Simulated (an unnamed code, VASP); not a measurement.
# Re in VASP and in the unnamed code

Contents of INCAR:

```
SYSTEM = Re
PREC = Accurate
ENCUT = 520
EDIFF = 1E-6
ISMEAR = 0
SIGMA = 0.15
LREAL = .False.
LASPH = .True.
NELM = 80
ALGO = Fast
ISIF = 2
LWAVE = .False.
LCHARG = .False.
GGA = PS
NBANDS = 10
```

File KPOINTS:

```
regular mesh
0
Gamma
  20 20 20
  0 0 0
```

The input POSCAR:

```
Re
1.0
    0.0074062500      1.9750000000      1.9750000000
    1.9750000000      0.0074062500      1.9750000000
    1.9824062500      1.9824062500      0.0000000000
Re
1
Direct
    0.0000000000      0.0000000000      0.0000000000
```

Input for the unnamed code:

```yaml
crystal:
  lattice:
    - [0.00740625, 1.975, 1.975]
    - [1.975, 0.00740625, 1.975]
    - [1.98240625, 1.98240625, 0.0]
  atoms:
    - { symbol: Re, position: [0.0, 0.0, 0.0] }
basis:
  ecutwfc: 420
kpoints:
  mp_grid: { grid: [20, 20, 20] }
hamiltonian:
  xc: pbesol
scf:
  occupations: { method: gaussian, width: 0.15 }
output:
  forces: true
  stress: true
  eigenvalues: true
```

Change from the starting cell: strain +0.0075 x Voigt [0, 0, 0, 0, 0, 1], atoms carried along.

Alike in both runs: task single point; functional PBEsol; k mesh 20 × 20 × 20; occupations gaussian, width 0.15 eV; no spin polarisation.

```csv
,VASP,unnamed code
version,VASP 6.6.1,unnamed code
potentials or method,"VASP PAW PBE potentials, release 64 (Re)","scalar-relativistic, plane waves, PAW"
plane-wave cutoff (eV),520,420
valence electrons in the cell,7,15
```

|  | VASP | unnamed code | unnamed code less VASP |
| --- | --- | --- | --- |
| gap on the k mesh at the Fermi level (eV) | none | none | - |
| pressure (GPa) | -19.0 | -18.5 | +0.50 |
| traceless stress, the component that is largest in VASP (GPa) | -1.47 | -1.49 | -0.017 |

VASP's potentials were made for PBE, not for PBEsol. A gap of «none» marks a metal or a gap that the smearing closes. VASP's potentials hold 7 valence electrons a cell and the unnamed code's 15, so a difference there can come from the potentials and not from the codes.

Spin-orbit coupling is off throughout.

Time and hardware:

|  | VASP | unnamed code |
| --- | --- | --- |
| wall time | not given | 12 s |
| run on | 1 core | 1 thread |
| processor | Intel Xeon 6975P-C (Granite Rapids) | Arm Neoverse V1 |
| launch command | `mpirun -np 1 vasp_std > vasp.out` | `dft run input.yaml --threads 1 --pin off --max-ram 2560MiB --backend cpu --events-out ev --progress --plain --runs-dir out` |

Each time is that of a single run on a shared host, so it is rough. A run may also have computed things that aren't shown. The unnamed code was a development build. These times show the scale of the cost.
